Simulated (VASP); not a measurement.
**Rb2FeO2: single point with r2SCAN**

The system is Rb2FeO2.

```
Rb Fe O
1.0
     0.00000    4.19278    0.00000
     4.19278    0.00000    0.00000
     2.09639    2.09639   -6.80893
Rb Fe O
2 1 2
Direct
  0.65740 0.65740 0.68520
  0.34260 0.34260 0.31480
  0.00000 0.00000 0.00000
  0.86860 0.86860 0.26280
  0.13140 0.13140 0.73720
```

```yaml
Program: VASP 6.6.1
Task: single point
Functional: r2SCAN
Potentials_or_basis: VASP PAW PBE potentials, release 64 (Rb_sv, Fe, O)
Cutoff: 880 eV
k_mesh: 6 × 6 × 6
Occupations: methfessel-paxton, width 0.0327 eV
Spin: no spin polarisation
```

- Pressure: -6.0 GPa
- Largest force: 3.289 eV/Å
- Band gap on the k mesh: 0.20 eV (least direct gap 0.29 eV)

Forces in eV/Å, atoms in the order of the input:
```
Rb   0.000  0.000 -0.330
Rb   0.000  0.000  0.330
Fe   0.000  0.000  0.000
O    0.000  0.000  3.289
O    0.000  0.000 -3.289
```

Stress tensor (GPa, compression positive):
```
 -0.57   0.00   0.00
  0.00  -0.57   0.00
  0.00   0.00 -16.83
```

Levels at points of the mesh, in eV from the valence-band top:
```tsv
k point	band 16	band 17	band 18	band 19	band 20	band 21	band 22	band 23
(0.00, 0.00, 0.00)	-2.94	-1.75	-0.42	-0.13	0.35	0.35	2.18	3.99
(0.50, 0.00, 0.00)	-3.20	-1.31	-0.22	-0.09	0.20	0.29	2.83	4.73
(0.50, 0.50, 0.00)	-3.03	-0.54	-0.36	0.00	0.29	0.35	2.97	3.77
(0.00, 0.00, 0.50)	-2.88	-1.91	-0.43	-0.13	0.37	0.37	3.23	3.68
```

It took 17 min on 4 MPI ranks on Intel(R) Xeon(R) Platinum 8259CL CPU @ 2.50GHz (Skylake/Cascade Lake), with other jobs on the host, peak memory 0.69 GiB a rank.

Caveat: the stress differs along the axes, from -17 to -1 GPa; the PAW data sets were made with another functional, which shifts forces and pressure a little; the run has no spin polarisation. Spin polarisation is off, so any magnetic state and its effect on volume and gap are missing.
